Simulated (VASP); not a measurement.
Wanted: the native input for a VASP 6.6.1 run.

| Property | Result |
| --- | --- |
| Task | single point |
| Functional | HSE06 |
| Potentials or basis | VASP PAW PBE potentials, release 64 (As, Ga_d, Sb) |
| Cutoff | 520 eV |
| k mesh | 4 × 4 × 4 |
| Occupations | fermi-dirac, width 0.02 eV |
| Spin | no spin polarisation |
| Dipole correction | no |
| Grid for exact exchange (PRECFOCK) | Fast |
| Further INCAR settings | ALGO = Normal; EDIFF = 1e-07; NBANDS = 36 |
| Share of exact exchange | 0.25 |
| Screening parameter | 0.2079 1/Å |

The system is Ga3SbAs2.

```
As Ga Sb
1.0
    -2.06115    6.17471    2.90755
     2.06115   -6.17471    2.90755
     2.06115    6.17471   -2.90755
As Ga Sb
2 3 1
Direct
  0.33177 0.00015 0.33162
  0.66853 0.00015 0.66838
  0.56322 0.73845 0.82478
  0.91367 0.73845 0.17522
  0.27350 0.77350 0.50000
  0.99931 0.99931 0.00000
```

The input as run:

POSCAR

```
Ga3SbAs2
1.0
   -2.0611451799      6.1747134145      2.9075522872
    2.0611451799     -6.1747134145      2.9075522872
    2.0611451799      6.1747134145     -2.9075522872
As Ga Sb
2 3 1
Direct
    0.3317669972      0.0001508375      0.3316161597
    0.6685346779      0.0001508375      0.6683838403
    0.5632245786      0.7384477831      0.8247767955
    0.9136709876      0.7384477831      0.1752232045
    0.2734960246      0.7734960246      0.5000000000
   -0.0006932658     -0.0006932658      0.0000000000
```

INCAR.step1

```
SYSTEM = Ga3SbAs2
PREC     = Accurate       ! precision mode
ENCUT    = 520            ! plane-wave cutoff, eV
EDIFF    = 1E-5           ! SCF threshold, eV
ISMEAR   = -1             ! smearing method
SIGMA    = 0.02           ! smearing width, eV
LREAL    = .FALSE.        ! projectors in reciprocal space
LASPH    = .TRUE.         ! aspherical terms in the spheres
NELM     = 100            ! most SCF steps
ALGO     = Normal         ! electronic algorithm
ISIF     = 2              ! what is computed and relaxed
LWAVE    = .TRUE.         ! write WAVECAR
LCHARG   = .FALSE.        ! write CHGCAR
NBANDS   = 36             ! bands
GGA      = PE             ! functional
KPAR     = 4
```

INCAR.step2

```
SYSTEM = Ga3SbAs2
PREC     = Accurate       ! precision mode
ENCUT    = 520            ! plane-wave cutoff, eV
EDIFF    = 1E-7           ! SCF threshold, eV
ISMEAR   = -1             ! smearing method
SIGMA    = 0.02           ! smearing width, eV
LREAL    = .FALSE.        ! projectors in reciprocal space
LASPH    = .TRUE.         ! aspherical terms in the spheres
NELM     = 100            ! most SCF steps
ALGO     = Normal         ! electronic algorithm
ISIF     = 2              ! what is computed and relaxed
LWAVE    = .FALSE.        ! write WAVECAR
LCHARG   = .FALSE.        ! write CHGCAR
GGA      = PE             ! functional
LHFCALC  = .TRUE.         ! exact exchange
HFSCREEN = 0.2079         ! screening, 1/A
PRECFOCK = Fast         
NBANDS   = 36             ! bands
ISTART   = 1            
KPAR     = 4
```

KPOINTS

```
Automatic mesh
0
G
  4 4 4
  0 0 0
```

Potentials or basis: VASP PAW PBE potentials, release 64 (As, Ga_d, Sb).

Command:

```console
$ cat potpaw_PBE.64/As/POTCAR potpaw_PBE.64/Ga_d/POTCAR potpaw_PBE.64/Sb/POTCAR > POTCAR
$ cp INCAR.step1 INCAR
$ mpirun -np 4 vasp_std > vasp.out
$ cp INCAR.step2 INCAR
$ mpirun -np 4 vasp_std > vasp.out
```

It gave:

```json
{
 "Pressure": "0.1 GPa",
 "Largest force": "0.064 eV/Å",
 "Band gap on the k mesh": "0.91 eV"
}
```

Caveat: the PAW data sets were made with another functional, which shifts forces and pressure a little; spin-orbit coupling is left out, which moves the levels of the heavy elements.

Wall time 70 min on 4 MPI ranks on AMD EPYC 9R45 96-Core Processor (Zen 5), with other jobs on the host, peak memory 0.6 GiB a rank.
